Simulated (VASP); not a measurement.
A run of VASP 6.6.1:

INCAR

```
ALGO = Normal
EDIFF = 1E-6
ENCUT = 500
GGA = PE
GGA_COMPAT = F
ISIF = 2
ISMEAR = 0
LASPH = T
LCHARG = F
LREAL = F
LWAVE = F
NBANDS = 37
NELM = 120
PREC = Accurate
SIGMA = 0.15
```

The input KPOINTS:

```
k-points
0
Gamma
  3 3 3
```

Contents of POSCAR:

```
SbAu3S3
1.0
    5.3209581255      0.0000000000      0.0000000000
    0.0000000000      5.3209581255      0.0000000000
    0.0000000000      0.0000000000      5.3209581255
Sb S Au
1 3 3
Direct
    0.5000000000      0.5000000000      0.5000000000
    0.5000000000      0.0000000000      0.5000000000
    0.5000000000      0.5000000000      0.0000000000
    0.0000000000      0.5000000000      0.5000000000
    0.0000000000      0.5000000000      0.0000000000
    0.0000000000      0.0000000000      0.5000000000
    0.5000000000      0.0000000000      0.0000000000
```

Potentials or basis: VASP PAW PBE potentials, release 64 (Sb, S, Au).

The run is started by

```bash
$ cat potpaw_PBE.64/Sb/POTCAR potpaw_PBE.64/S/POTCAR potpaw_PBE.64/Au/POTCAR > POTCAR
$ mpirun -np 1 vasp_std > vasp.out
```

Hardware: 1 thread of Intel Xeon 8481C, on a shared host.

Question: How long does it take, and how much memory?

Answer: It took 22 s on 1 thread of Intel Xeon 8481C, with other jobs on the host, peak memory 0.25 GiB. Counts: scf iterations 12, k points 4.
